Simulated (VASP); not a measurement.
# PC: relaxation of cell and atoms with PBE

PC:

```xyz
2
Lattice="-1.6960 1.6960 2.6624 1.6960 -1.6960 2.6624 1.6960 1.6960 -2.6624" Properties=species:S:1:pos:R:3 pbc="T T T"
P     0.0000    0.0000    0.0000
C     0.0000    0.0000    2.2045
```

The cell was generated, and may not be a known phase.

```
Program                : VASP 6.6.1
Task                   : relaxation of cell and atoms
Functional             : PBE
Potentials or basis    : VASP PAW PBE potentials, release 64 (P, C)
Cutoff                 : 600 eV
k mesh                 : 8 × 8 × 8
Occupations            : gaussian, width 0.2 eV
Spin                   : no spin polarisation
Dipole correction      : no
Further INCAR settings : ALGO = Normal; EDIFF = 1e-07; IBRION = 2; EDIFFG = -0.08; NSW = 36; ISIF = 3
```

```yaml
Relaxed_volume: 9.39 Å³/atom
Relaxed_cell: a = 3.057 Å, b = 3.057 Å, c = 3.057 Å, α = 124.14°, β = 124.14°, γ = 82.97°
Space_group_after_relaxing_to_0.1_Å: I4mm (No. 107)
Energy_gained_by_relaxing: 997.0 meV/atom
Ionic_steps: 6
Pressure_after_relaxing: 0.2 GPa
Largest_force_after_relaxing: 0.006 eV/Å
Band_gap_on_the_k_mesh: zero (an odd number of electrons rules out a gap without spin polarisation)
```

Forces on the atoms (eV/Å):
```
P    0.000  0.000 -0.006
C    0.000  0.000  0.006
```

Stress tensor (GPa, compression positive):
```
0.21 0.00 0.00
0.00 0.21 0.00
0.00 0.00 0.06
```

Step by step:
| step | energy change (eV) | largest force (eV/Å) | pressure (GPa) | volume (Å³) |
| --- | --- | --- | --- | --- |
| 1 | 0.0000 | 1.4808 | -32.49 | 30.63 |
| 2 | -1.9280 | 1.6034 | 3.66 | 18.82 |
| 3 | -1.9399 | 1.2201 | -2.97 | 19.41 |
| 4 | -1.9611 | 0.5702 | 3.82 | 18.39 |
| 5 | -1.9903 | 0.1253 | -0.18 | 18.84 |
| 6 | -1.9940 | 0.0063 | 0.16 | 18.77 |

Final structure:
```
P C
1.0
    -1.43173    1.43173    2.28979
     1.43173   -1.43173    2.28979
     1.43173    1.43173   -2.28979
P C
1 1
Direct
  0.00436 0.00436 0.00000
  0.40964 0.40964 0.00000
```

Levels at points of the mesh, in eV from the Fermi level:
```
           k point  band 3  band 4  band 5  band 6  band 7  band 8
(0.00, 0.00, 0.00)   -2.27   -2.27    1.47    4.96    4.96    4.98
(0.50, 0.00, 0.00)   -4.37   -1.83    1.32    1.94    3.25    4.96
(0.50, 0.50, 0.00)   -6.84   -6.81   -5.31    0.24    8.41   10.86
(0.50, 0.50, 0.50)   -5.33   -5.33   -3.10    2.54   10.09   10.31
```

Wall time 74 s on 1 thread of Intel Xeon 8481C, on a shared host, peak memory 0.18 GiB.

Caveat: the volume moved by over 15 % at a fixed basis, so the end points are rough; this functional lacks dispersion, which holds the molecules together, so the pressure and a relaxed volume are unreliable; an odd number of electrons without spin polarisation forces a metal; a magnetic or distorted state may lie lower.
